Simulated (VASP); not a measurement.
Write the native input for VASP 6.6.1 that does the following.

| Quantity | Value |
| --- | --- |
| Task | single point |
| Functional | PBE |
| Potentials or basis | VASP PAW PBE potentials, release 64 (H, O, Na_pv) |
| Cutoff | 600 eV |
| k mesh | 4 × 4 × 4 |
| Occupations | gaussian, width 0.05 eV |
| Spin | no spin polarisation |
| Dipole correction | no |
| Further INCAR settings | ALGO = Normal; EDIFF = 1e-06; NBANDS = 22 |

The structure of Na3HO lies in POSCAR:

```
Na3HO
1.0
    4.7802747958      0.0000000000      0.0000000000
    0.0000000000      4.7802747958      0.0000000000
    0.0000000000      0.0000000000      4.7802747958
H O Na
1 1 3
Direct
    0.0000000000      0.0000000000      0.0000000000
    0.5000000000      0.5000000000      0.5000000000
    0.5000000000      0.5000000000      0.0000000000
    0.5000000000      0.0000000000      0.5000000000
    0.0000000000      0.5000000000      0.5000000000
```

The input as run:

INCAR

```
  PREC = Accurate
  ENCUT = 600
  EDIFF = 1E-6
  ISMEAR = 0
  SIGMA = 0.05
  LREAL = False
  LASPH = True
  NELM = 120
  ALGO = Normal
  ISIF = 2
  LWAVE = False
  LCHARG = False
  GGA = PE
  NBANDS = 22
  GGA_COMPAT = False
```

KPOINTS

```
Automatic mesh
0
Gamma
  4 4 4
```

Potentials or basis: VASP PAW PBE potentials, release 64 (H, O, Na_pv).

The run is started by

```bash
$ cat potpaw_PBE.64/H/POTCAR potpaw_PBE.64/O/POTCAR potpaw_PBE.64/Na_pv/POTCAR > POTCAR
$ mpirun -np 1 vasp_std > vasp.out
```

Results of the run:

```yaml
Pressure: -4.0 GPa
Band_gap_on_the_k_mesh: 2.11 eV
```

Caveat: the cell stands under tension.

Wall time 28 s on 1 thread of Intel Xeon 8481C, on a shared host, peak memory 0.24 GiB.
